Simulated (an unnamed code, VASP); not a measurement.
**Rh: VASP beside the unnamed code**

File INCAR:

```
SYSTEM = Rh
  PREC = Accurate
  ENCUT = 600
  EDIFF = 1E-6
  ISMEAR = 0
  SIGMA = 0.1
  LREAL = .FALSE.
  LASPH = .TRUE.
  NELM = 80
  ALGO = Fast
  ISIF = 3
  LWAVE = .FALSE.
  LCHARG = .FALSE.
  GGA = PS
  IBRION = 2
  NSW = 100
  EDIFFG = -0.01
```

Contents of KPOINTS:

```
Automatic mesh
0
G
  26 26 26
  0 0 0
```

The input POSCAR:

```
Rh
1.0
   -1.5144272620      1.5144272620      1.5144272620
    1.5144272620     -1.5144272620      1.5144272620
    1.5144272620      1.5144272620     -1.5144272620
Rh
1
Direct
    0.0000000000      0.0000000000      0.0000000000
```

Input for the unnamed code:

```yaml
crystal:
  lattice:
    - [-1.514427262, 1.514427262, 1.514427262]
    - [1.514427262, -1.514427262, 1.514427262]
    - [1.514427262, 1.514427262, -1.514427262]
  atoms:
    - { symbol: Rh, position: [0.0, 0.0, 0.0] }
basis:
  ecutwfc: 420
kpoints:
  mp_grid: { grid: [26, 26, 26] }
hamiltonian:
  xc: pbesol
scf:
  occupations: { method: gaussian, width: 0.1 }
output:
  forces: true
  stress: true
  eigenvalues: true
relax:
  adjacent_minimum: "off"
  f_tol: 0.01
  max_steps: 80
  cell: { stress_tol: 0.05 }
```

Alike in both runs: task relaxation of cell and atoms; functional PBEsol; k mesh 26 × 26 × 26; occupations gaussian, width 0.1 eV; no spin polarisation.

|  | VASP | unnamed code |
| --- | --- | --- |
| version | VASP 6.6.1 | unnamed code |
| potentials or method | VASP PAW PBE potentials, release 64 (Rh_pv) | scalar-relativistic, plane waves, PAW |
| plane-wave cutoff (eV) | 600 | 420 |
| valence electrons in the cell | 15 | 17 |

|  | VASP | unnamed code | unnamed code less VASP |
| --- | --- | --- | --- |
| gap on the k mesh at the Fermi level, each at its own relaxed structure (eV) | none | none | - |
| relaxed volume (Å³/atom) | 13.88 | 13.89 | +0.011 |
| relaxed length of the cell vector where the two differ most in proportion (Å) | 2.622 | 2.623 | +0.0007 |

VASP's potentials were made for PBE, not for PBEsol. A gap of «none» marks a metal or a gap that the smearing closes. VASP's potentials hold 15 valence electrons a cell and the unnamed code's 17, so a difference there can come from the potentials and not from the codes.
